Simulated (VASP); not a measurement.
A run of VASP 6.6.1 is set up as follows.

The input INCAR:

```
  PREC = Accurate
  ENCUT = 600
  EDIFF = 1E-6
  ISMEAR = -1
  SIGMA = 0.08
  LREAL = False
  LASPH = True
  NELM = 120
  ALGO = Normal
  ISIF = 2
  LWAVE = False
  LCHARG = False
  GGA = PE
  NBANDS = 14
  GGA_COMPAT = False
```

KPOINTS

```
Automatic mesh
0
Gamma
  15 15 15
```

POSCAR

```
HfC
1.0
    0.0000000000      2.1314503287      2.1314503287
    2.1314503287      0.0000000000      2.1314503287
    2.1314503287      2.1314503287      0.0000000000
Hf C
1 1
Direct
    0.0000000000      0.0000000000      0.0000000000
    0.2500000000      0.2500000000      0.2500000000
```

Potentials or basis: VASP PAW PBE potentials, release 64 (Hf_pv, C).

Launch:

```console
$ cat potpaw_PBE.64/Hf_pv/POTCAR potpaw_PBE.64/C/POTCAR > POTCAR
$ mpirun -np 1 vasp_std > vasp.out
```

**Question.** What does it give for the band gap on the k mesh?

**Answer.** Zero (bands 7 and 8 overlap by 0.22 eV).

**Question.** Estimate the pressure.

**Answer.** 194.5 GPa.

Caveat: the cell stands under pressure; spin-orbit coupling is left out, which moves the levels of the heavy elements.

The PBE single point behind this (2 atoms in its input) took 32 s of wall time on one MPI rank of Intel Xeon 8481C. The host was shared with other jobs, which can slow a run.
